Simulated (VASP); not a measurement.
A run of VASP 6.6.1 is set up as follows.

INCAR

```
ALGO = Normal ; EDIFF = 1E-6
ENCUT = 500 ; GGA = CA
GGA_COMPAT = F ; ISIF = 2
ISMEAR = -1 ; LASPH = T
LCHARG = T ; LELF = T
LREAL = F ; LVHAR = T
LWAVE = F ; NBANDS = 16
NELM = 120 ; PREC = Accurate
SIGMA = 0.08
```

The input KPOINTS:

```
k-points
0
Gamma
  17 17 10
```

The input POSCAR:

```
Ir
1.0
    2.5287607092      0.0000000000      0.0000000000
   -1.2643803546      2.1899710143      0.0000000000
    0.0000000000      0.0000000000      4.1154340866
Ir
2
Direct
    0.3333333333      0.6666666667      0.2500000000
    0.6666666667      0.3333333333      0.7500000000
```

Potentials or basis: VASP PAW LDA potentials, release 64 (Ir).

Command:

```sh
$ cat potpaw_LDA.64/Ir/POTCAR > POTCAR
$ mpirun -np 1 vasp_std > vasp.out
```

(1) Estimate the pressure.

(2) Estimate the band gap on the k mesh.

Answers

(1) 136.8 GPa.

(2) zero (bands 9 and 10 overlap by 4.68 eV).

Caveat: the cell stands under pressure; spin-orbit coupling is left out, which moves the levels of the heavy elements.

Run time: the LDA single point behind this (2 atoms in its input) took 69 s (wall time) on one MPI rank of Intel Xeon 8481C. The host was shared, so the time is rough.
